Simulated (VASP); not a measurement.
The system is Zn3S2.

```
Zn S
1.0
     0.00000    4.13975    3.57986
     3.47661    0.00000    3.57986
     3.47661    4.13975    0.00000
Zn S
3 2
Direct
  0.83333 0.83333 0.16667
  0.17867 0.17867 0.32133
  0.67867 0.67867 0.82133
  0.95819 0.29153 0.04181
  0.29153 0.95819 0.70847
```

| Property | Result |
| --- | --- |
| Program | VASP 6.6.1 |
| Task | relaxation of cell and atoms |
| Functional | PBE |
| Potentials or basis | VASP PAW PBE potentials, release 64 (Zn, S) |
| Cutoff | 600 eV |
| k mesh | 4 × 4 × 4 |
| Occupations | gaussian, width 0.1 eV |
| Spin | no spin polarisation |

At the start: pressure 7.5 GPa; volume 20.61 Å³/atom.

Where does the relaxation end?

Over 43 steps the energy falls by 450.8 meV/atom and the volume is 20.50 Å³/atom (-0.5 %); space group Fmm2 (No. 42, to 0.05 Å).

Step by step:
```csv
step,energy change (eV),largest force (eV/Å),pressure (GPa),volume (Å³)
1,0.0000,1.4368,7.46,103.05
3,-0.5847,0.8254,-1.54,119.17
5,-0.7758,0.6083,1.63,112.77
7,-0.8676,0.5065,0.19,114.38
9,-1.0549,0.2874,-0.88,111.88
11,-1.1953,0.7133,0.80,103.23
13,-1.5790,0.9303,2.84,92.51
15,-1.8241,0.5652,1.85,91.60
17,-1.9416,0.4675,1.28,92.72
19,-2.1009,0.1867,-0.11,103.70
21,-2.1720,0.2459,-0.32,99.48
23,-2.2146,0.1427,0.73,99.18
25,-2.2250,0.1614,-0.34,101.30
27,-2.2367,0.0943,-0.15,101.39
29,-2.2395,0.0831,0.47,100.76
31,-2.2438,0.1009,0.23,101.63
33,-2.2447,0.1091,0.17,102.15
35,-2.2480,0.0795,-0.51,103.53
37,-2.2498,0.1139,-0.02,102.85
39,-2.2524,0.0701,-0.04,102.76
41,-2.2527,0.0585,0.39,101.91
43,-2.2542,0.0387,0.02,102.50
```

Final structure:
```
Zn S
1.0
     0.00000    3.54413    3.62297
     3.99144    0.00000    3.62297
     3.99144    3.54413    0.00000
Zn S
3 2
Cartesian
  3.9914 3.5441 6.2069
  1.9957 1.7721 1.9082
  5.9872 5.3162 5.5312
  2.0292 3.5441 3.8298
  5.9537 3.5441 3.8298
```

Caveat: the k points lie up to 0.37 Å⁻¹ apart in the final cell.

Timing: the PBE cell relaxation behind this (5 atoms in its input) took 22 min of wall time on one MPI rank of Intel Xeon Platinum 8488C (Sapphire Rapids). Launch command: `mpirun -np 1 vasp_std > vasp.out`. The host was shared, so the time is rough.
